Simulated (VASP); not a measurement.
Ag: single point with PBE

The system is Ag.

```
CELL_PARAMETERS angstrom
0.00000 2.10439 2.01245
2.10439 0.00000 2.01245
2.10439 2.10439 0.00000
ATOMIC_POSITIONS crystal
Ag 0.00000 0.00000 0.00000
```

This cell differs from its parent crystal: strain +0.030 along x and y, -0.015 along z.

* Program: VASP 6.6.1
* Task: single point
* Functional: PBE
* Potentials or basis: VASP PAW PBE potentials, release 64 (Ag)
* Cutoff: 520 eV
* k mesh: 20 × 20 × 20
* Occupations: gaussian, width 0.15 eV
* Spin: no spin polarisation

- Pressure: 0.0 GPa
- Band gap on the k mesh: zero (an odd number of electrons rules out a gap without spin polarisation)

Stress tensor (GPa, compression positive):
```
-0.47  0.00  0.00
 0.00 -0.47  0.00
 0.00  0.00  0.91
```

Levels at points of the mesh, in eV from the Fermi level:
| k point | band 3 | band 4 | band 5 | band 6 | band 7 | band 8 | band 9 | band 10 |
| --- | --- | --- | --- | --- | --- | --- | --- | --- |
| (0.00, 0.00, 0.00) | -4.74 | -4.49 | -3.85 | -3.59 | 15.94 | 19.06 | 19.06 | 19.58 |
| (0.50, 0.00, 0.00) | -4.56 | -3.03 | -2.91 | -0.29 | 3.36 | 15.02 | 16.89 | 18.07 |
| (0.50, 0.50, 0.00) | -3.01 | -2.77 | -2.77 | 2.15 | 7.12 | 9.91 | 9.91 | 16.14 |
| (0.50, 0.00, 0.50) | -3.01 | -2.88 | -2.70 | 1.39 | 6.04 | 10.68 | 10.73 | 16.91 |

Wall time 34 s on 1 thread of Intel(R) Xeon(R) 6975P-C (Granite Rapids), on a shared host, peak memory 0.25 GiB.

Caveat: the cell differs from its parent crystal (strain +0.030 along x and y, -0.015 along z).
